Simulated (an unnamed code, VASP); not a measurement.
# TiAl: VASP beside the unnamed code

```
Ti Al
1.0
    -3.17135    3.17135    3.17135
     3.17135   -3.17135    3.17135
     3.17135    3.17135   -3.17135
Ti Al
4 4
Cartesian
  0.0000 3.1713 0.0000
  3.1713 0.0000 0.0000
  0.0000 0.0000 0.0000
  0.0000 0.0000 3.1713
  1.5857 1.5857 1.5857
  1.5857 1.5857 -1.5857
  1.5857 -1.5857 1.5857
  -1.5857 1.5857 1.5857
```

Alike in both runs: task single point; functional r2SCAN; k mesh 14 × 14 × 14; occupations gaussian, width 0.15 eV; no spin polarisation.

```csv
,VASP,unnamed code
version,VASP 6.6.1,unnamed code
potentials or method,"VASP PAW PBE potentials, release 64 (Ti_sv, Al)","scalar-relativistic, plane waves, PAW"
plane-wave cutoff (eV),520,500
valence electrons in the cell,60,60
```

```tsv
	VASP	unnamed code	unnamed code less VASP
gap on the k mesh at the Fermi level (eV)	none	none	-
pressure (GPa)	0.2	0.1	-0.14
```

VASP's potentials were made for PBE, not for r2SCAN. A gap of «none» marks a metal or a gap that the smearing closes.

Run times:

- unnamed code: 46 s of wall time on 1 thread of an Intel Xeon Platinum 8488C (Sapphire Rapids), started by `dft run input.yaml --threads 1 --pin off --max-ram 2560MiB --backend cpu --events-out ev --progress --plain --runs-dir out`.

Each run was timed once on a shared host, so it is rough. A run may also have computed things that aren't shown. The unnamed code was a development build.
